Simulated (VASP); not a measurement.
# Na: relaxation of volume and atoms at fixed shape with PBE

Na:

```
Na
1.0
    -2.14100    2.14100    2.14100
     2.14100   -2.14100    2.14100
     2.14100    2.14100   -2.14100
Na
1
Direct
  0.00000 0.00000 0.00000
```

- Program: VASP 6.6.1
- Task: relaxation of volume and atoms at fixed shape
- Functional: PBE
- Potentials or basis: VASP PAW PBE potentials, release 64 (Na_pv)
- Cutoff: 500 eV
- k mesh: 7 × 7 × 7
- Occupations: methfessel-paxton, width 0.1 eV
- Spin: no spin polarisation
- Dipole correction: no
- Further INCAR settings: ALGO = Normal; EDIFF = 1e-07; IBRION = 2; EDIFFG = -0.01; NSW = 80; ISIF = 8

```json
{"Relaxed volume": "36.82 Å³/atom", "Relaxed cell": "a = 3.630 Å, b = 3.630 Å, c = 3.630 Å, α = 109.47°, β = 109.47°, γ = 109.47°", "Space group after relaxing (to 0.1 Å)": "Im-3m (No. 229)", "Energy gained by relaxing": "3.3 meV/atom", "Ionic steps": "3", "Pressure after relaxing": "0.0 GPa", "Band gap on the k mesh": "zero (an odd number of electrons rules out a gap without spin polarisation)"}
```

Step by step:
```tsv
step	energy change (eV)	largest force (eV/Å)	pressure (GPa)	volume (Å³)
1	0.0000	0.0000	-0.45	39.26
2	-0.0015	0.0000	-0.34	38.64
3	-0.0033	0.0000	0.01	36.82
```

Final structure:
```yaml
crystal:
  lattice:
    - [-2.09585, 2.09585, 2.09585]
    - [2.09585, -2.09585, 2.09585]
    - [2.09585, 2.09585, -2.09585]
  atoms:
    - { symbol: Na, position: [0.00000, 0.00000, 0.00000] }
```

Levels at points of the mesh, in eV from the Fermi level:
```tsv
k point	band 2	band 3	band 4	band 5	band 6	band 7
(0.00, 0.00, 0.00)	-24.81	-24.81	-3.20	11.87	11.87	11.87
```

It took 25 s on 1 thread of Intel Xeon 8259CL (shared host), peak memory 0.14 GiB.
